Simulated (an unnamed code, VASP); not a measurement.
## Tl4Br: VASP beside the unnamed code

The input INCAR:

```
ALGO = Normal
EDIFF = 1E-6
EDIFFG = -0.04
ENCUT = 600
GGA = PE
IBRION = 2
ISIF = 3
ISMEAR = 0
LASPH = True
LCHARG = False
LREAL = False
LWAVE = False
NELM = 80
NSW = 90
PREC = Accurate
SIGMA = 0.1
```

File KPOINTS:

```
k-points
0
Gamma
  4 4 4
```

The input POSCAR:

```
Tl4Br
1.0
   -3.0466684300      3.0466684300      3.0466684300
    3.0466684300     -3.0466684300      3.0466684300
    3.0466684300      3.0466684300     -3.0466684300
Tl Br
4 1
Direct
    0.5000000000      0.5000000000      0.5000000000
    0.0000000000      0.0000000000      0.5000000000
    0.0000000000      0.5000000000      0.0000000000
    0.5000000000      0.0000000000      0.0000000000
    0.0000000000      0.0000000000      0.0000000000
```

Input for the unnamed code:

```yaml
crystal:
  lattice:
    - [-3.04666843, 3.04666843, 3.04666843]
    - [3.04666843, -3.04666843, 3.04666843]
    - [3.04666843, 3.04666843, -3.04666843]
  atoms:
    - { symbol: Tl, position: [0.5, 0.5, 0.5] }
    - { symbol: Tl, position: [0.0, 0.0, 0.5] }
    - { symbol: Tl, position: [0.0, 0.5, 0.0] }
    - { symbol: Tl, position: [0.5, 0.0, 0.0] }
    - { symbol: Br, position: [0.0, 0.0, 0.0] }
basis:
  ecutwfc: 420
kpoints:
  mp_grid: { grid: [4, 4, 4] }
hamiltonian:
  xc: pbe
scf:
  occupations: { method: gaussian, width: 0.1 }
  lower_state_search: "off"
output:
  forces: true
  stress: true
  eigenvalues: true
relax:
  adjacent_minimum: "off"
  f_tol: 0.04
  max_steps: 70
  cell: { stress_tol: 0.4 }
```

Alike in both runs: task relaxation of cell and atoms; functional PBE; k mesh 4 × 4 × 4; occupations gaussian, width 0.1 eV; no spin polarisation.

```csv
,VASP,unnamed code
version,VASP 6.6.1,unnamed code
potentials or method,"VASP PAW PBE potentials, release 64 (Tl_d, Br), cutoff 600 eV","scalar-relativistic, plane waves, PAW"
valence electrons in the cell,59,59
```

The unnamed code gave:

```
gap on the k mesh at the Fermi level, each at its own relaxed structure (eV) : none
relaxed volume (Å³/atom)                                                     : 39.94
relaxed length of the cell vector where the two differ most in proportion (Å)              : 6.378
```

Problem. Which values does VASP return?

Solution. gap on the k mesh at the Fermi level, each at its own relaxed structure (eV): none; relaxed volume (Å³/atom): 40.22; relaxed length of the cell vector where the two differ most in proportion (Å): 6.392.

A gap of «none» marks a metal or a gap that the smearing closes.

The k mesh is coarse, so the values compare programs but aren't converged. Neither program's run includes spin-orbit coupling. Noted on VASP's run: the volume moved by over 15 %.

How long it took:

|  | VASP | unnamed code |
| --- | --- | --- |
| wall time | not given | 22 s |
| run on | 1 core | 1 thread |
| processor | Intel Xeon 6975P-C (Granite Rapids) | Intel Xeon Platinum 8259CL (Skylake/Cascade Lake) |
| launch command | `mpirun -np 1 vasp_std > vasp.out` | `dft run input.yaml --threads 1 --pin off --max-ram 2048MiB --backend cpu --events-out ev --progress --plain --runs-dir out` |

Each time is that of a single run on a shared host, so it is rough. The unnamed code's time covers its whole relaxation, of 10 steps. The unnamed code was a development build.
